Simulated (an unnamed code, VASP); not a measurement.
## Sn: VASP beside the unnamed code

```
CELL_PARAMETERS angstrom
-2.94014 2.94014 1.59930
2.94014 -2.94014 1.59930
2.94014 2.94014 -1.59930
ATOMIC_POSITIONS crystal
Sn 0.00000 0.00000 0.00000
Sn 0.75000 0.25000 0.50000
```

Alike in both runs: task relaxation of cell and atoms; functional PBE; dispersion D4; k mesh 9 × 9 × 9; occupations fermi-dirac, width 0.05 eV; no spin polarisation.

|  | VASP | unnamed code |
| --- | --- | --- |
| version | VASP 6.6.1 | unnamed code |
| potentials or method | VASP PAW PBE potentials, release 64 (Sn_d) | unnamed-code PAW |
| plane-wave cutoff (eV) | 600 | 420 |
| valence electrons in the cell | 28 | 28 |

VASP gave:

| Quantity | Value |
| --- | --- |
| gap on the k mesh at the Fermi level, each at its own relaxed structure (eV) | none |
| relaxed volume (Å³/atom) | 27.19 |
| relaxed length of the cell vector where the two differ most in proportion (Å) | 4.435 |

Question: Estimate the unnamed code's values.

Answer: gap on the k mesh at the Fermi level, each at its own relaxed structure (eV): none; relaxed volume (Å³/atom): 27.18; relaxed length of the cell vector where the two differ most in proportion (Å): 4.434.

A gap of «none» marks a metal or a gap that the smearing closes.

Noted on the unnamed code's run: the plane-wave basis is chosen anew once the cell has moved, so the energies of steps on either side of that aren't comparable.

Cost of the runs:

- unnamed code: 4.4 s of wall time on 2 threads of an Intel Xeon 6975P-C (Granite Rapids), started by `dft run input.yaml --threads 2 --pin off --max-ram 5632MiB --backend cpu --events-out ev --progress --plain --runs-dir out`.

Each time is that of a single run on a shared host, so it is rough. The unnamed code's time covers its whole relaxation, of 4 steps. The unnamed code was a development build. These times show the scale of the cost.
